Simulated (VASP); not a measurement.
Here is a VASP 6.6.1 calculation.

The input INCAR:

```
PREC = Accurate
ENCUT = 400
EDIFF = 1E-6
ISMEAR = -1
SIGMA = 0.1
LREAL = F
LASPH = T
NELM = 120
ALGO = Normal
ISIF = 2
LWAVE = F
LCHARG = F
GGA = PE
NBANDS = 12
GGA_COMPAT = F
```

The input KPOINTS:

```
regular mesh
0
Gamma
  1 1 1
```

File POSCAR:

```
Sc
1.0
   10.0000000000      0.0000000000      0.0000000000
    0.0000000000     10.0000000000      0.0000000000
    0.0000000000      0.0000000000     10.0000000000
Sc
1
Direct
    0.5100000000      0.5200000000      0.4900000000
```

Potentials or basis: VASP PAW PBE potentials, release 64 (Sc_sv).

Command:

```console
$ cat potpaw_PBE.64/Sc_sv/POTCAR > POTCAR
$ mpirun -np 1 vasp_gam > vasp.out
```

Question: What does it give for the gap between the frontier levels?

Answer: Zero (an odd number of electrons rules out a gap without spin polarisation).

The PBE single point behind this took 44 s of wall time on one MPI rank of Intel Xeon 8259CL. The host was shared with other jobs.
